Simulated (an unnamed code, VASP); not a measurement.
## One calculation of Si3Cl, two programs

```
Si Cl
1.0
     3.52686    0.00000    0.00000
     0.00694    4.58297    0.00000
     0.23675    1.00638   11.16462
Si Cl
6 2
Direct
  0.08976 0.55789 0.80216
  0.63115 0.50954 0.17001
  0.59820 0.41566 0.66170
  0.58019 0.57905 0.95110
  0.59153 0.93860 0.77409
  0.40363 0.99759 0.21755
  0.05083 0.96707 0.37602
  0.05472 0.03461 0.04737
```

Change from the starting cell: the structure that the rattled Cu3Au (L1_2) type (Pm-3m, No. 221) fell into.

Alike in both runs: task single point; functional PBE; k mesh 6 × 4 × 2; occupations gaussian, width 0.1 eV; no spin polarisation.

```csv
,VASP,unnamed code
version,VASP 6.6.1,unnamed code
potentials or method,"VASP PAW PBE potentials, release 64 (Si, Cl)","scalar-relativistic, plane waves, PAW"
plane-wave cutoff (eV),500,420
valence electrons in the cell,38,38
```

The unnamed code gave:

- gap on the k mesh at the Fermi level (eV): none
- pressure (GPa): 0.1
- traceless stress, the component that is largest in VASP (GPa): 0.27
- rms of the force components (eV/Å): 0.031

Estimate VASP's values.

gap on the k mesh at the Fermi level (eV): none; pressure (GPa): 0.0; traceless stress, the component that is largest in VASP (GPa): 0.29; rms of the force components (eV/Å): 0.038.

Atom by atom the forces differ by 0.012 eV/Å (rms over components). A gap of «none» marks a metal or a gap that the smearing closes.

Cost of the runs:

|  | VASP | unnamed code |
| --- | --- | --- |
| wall time | not given | 5.6 s |
| run on | 1 core | 1 thread |
| processor | Intel Xeon 8259CL | Intel Xeon 6975P-C (Granite Rapids) |
| launch command | `mpirun -np 1 vasp_std > vasp.out` | `dft run input.yaml --threads 1 --pin off --max-ram 2560MiB --backend cpu --events-out ev --progress --plain --runs-dir out` |

Each run was timed once on a host shared with other jobs, which can slow it. A run may also have computed things that aren't shown. The unnamed code was a development build. These times show the scale of the cost.
